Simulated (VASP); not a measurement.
The system is Cd3SeS2.

```xyz
12
Lattice="4.1900 0.0000 0.0000 -2.0950 3.6286 0.0000 0.0000 0.0000 20.4900" Properties=species:S:1:pos:R:3 pbc="T T T"
Cd    2.0950    1.2095   10.2450
Cd    2.0950    1.2095    3.4151
Cd    0.0000    2.4191    6.8299
Cd    0.0000    2.4191    0.0000
Cd    2.0950    1.2095   17.0749
Cd    0.0000    2.4191   13.6601
Se    2.0950    1.2095   12.8062
Se    0.0000    2.4191    2.5612
S     2.0950    1.2095    5.9763
S     0.0000    2.4191    9.3912
S     2.0950    1.2095   19.6362
S     0.0000    2.4191   16.2213
```

* Program: VASP 6.6.1
* Task: relaxation of cell and atoms
* Functional: PBE
* Potentials or basis: VASP PAW PBE potentials, release 64 (Cd, Se, S)
* Cutoff: 600 eV
* k mesh: 3 × 3 × 1
* Occupations: gaussian, width 0.15 eV
* Spin: no spin polarisation

At the start: pressure 3.6 GPa; volume 25.96 Å³/atom.

Question: Where does the relaxation end?

Answer: Over 7 steps the energy falls by 27.2 meV/atom and the volume is 27.60 Å³/atom (+6.3 %); space group P6_3mc (No. 186, to 0.1 Å) before and after.

The path:
| step | energy change (eV) | largest force (eV/Å) | pressure (GPa) | volume (Å³) |
| --- | --- | --- | --- | --- |
| 1 | 0.0000 | 0.6274 | 3.60 | 311.53 |
| 2 | -0.2477 | 0.3072 | -1.00 | 338.54 |
| 3 | -0.2607 | 0.3573 | -0.25 | 333.23 |
| 4 | -0.2861 | 0.2643 | -0.15 | 332.38 |
| 5 | -0.3129 | 0.3102 | 0.14 | 330.14 |
| 6 | -0.3258 | 0.0883 | -0.04 | 331.03 |
| 7 | -0.3260 | 0.0686 | -0.06 | 331.15 |

Final structure:
```xyz
12
Lattice="4.2903 0.0000 0.0000 -2.1451 3.7155 0.0000 0.0000 0.0000 20.7743" Properties=species:S:1:pos:R:3 pbc="T T T"
Cd    2.1451    1.2385   10.2774
Cd    2.1451    1.2385    3.5576
Cd    0.0000    2.4770    6.9190
Cd    0.0000    2.4770   20.6645
Cd    2.1451    1.2385   17.3061
Cd    0.0000    2.4770   13.9448
Se    2.1451    1.2385   12.9723
Se    0.0000    2.4770    2.5851
S     2.1451    1.2385    6.1180
S     0.0000    2.4770    9.4946
S     2.1451    1.2385   19.8817
S     0.0000    2.4770   16.5052
```

Caveat: the k points lie up to 0.56 Å⁻¹ apart in the final cell; the relaxation stopped at a loose force limit of 0.08 eV/Å, so its end isn't a converged minimum.

The PBE cell relaxation behind this (12 atoms in its input) took 6.9 min of wall time on one MPI rank of AMD EPYC 9R45 (Zen 5). Launch command: `mpirun -np 1 vasp_std > vasp.out`. The host was shared with other jobs.
